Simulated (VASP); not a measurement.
Here is a VASP 6.6.1 calculation.

The input INCAR:

```
PREC     = Accurate       # precision mode
ENCUT    = 520            # plane-wave cutoff, eV
EDIFF    = 1E-6           # SCF threshold, eV
ISMEAR   = 0              # smearing method
SIGMA    = 0.05           # smearing width, eV
LREAL    = F              # projectors in reciprocal space
LASPH    = T              # aspherical terms in the spheres
NELM     = 100            # most SCF steps
ALGO     = Normal         # electronic algorithm
ISIF     = 2              # what is computed and relaxed
LWAVE    = F              # write WAVECAR
LCHARG   = T              # write CHGCAR
GGA      = PE             # functional
LELF     = T              # ELF
LVHAR    = T            
NBANDS   = 14             # bands
```

KPOINTS

```
regular mesh
0
Gamma
  10 10 10
```

POSCAR

```
AcB
1.0
    4.0895794438      0.0000000000      0.0000000000
   -2.0447897219      3.5416796892      0.0000000000
    0.0000000000      0.0000000000      3.4505889360
Ac B
1 1
Direct
    0.0000000000      0.0000000000      0.0000000000
    0.6666666667      0.3333333333      0.5000000000
```

Potentials or basis: VASP PAW PBE potentials, release 64 (Ac, B).

The run is started by

```bash
$ cat potpaw_PBE.64/Ac/POTCAR potpaw_PBE.64/B/POTCAR > POTCAR
$ mpirun -np 1 vasp_std > vasp.out
```

(1) What does it give for the band gap on the k mesh?

(2) Estimate the pressure.

Results:

(1) zero (bands 7 and 8 overlap by 0.90 eV).

(2) 0.2 GPa.

Caveat: spin-orbit coupling is left out, which moves the levels of the heavy elements.

The PBE single point behind this (2 atoms in its input) needed 28 s on one MPI rank of Intel Xeon 6975P-C (Granite Rapids). The host was shared with other jobs.
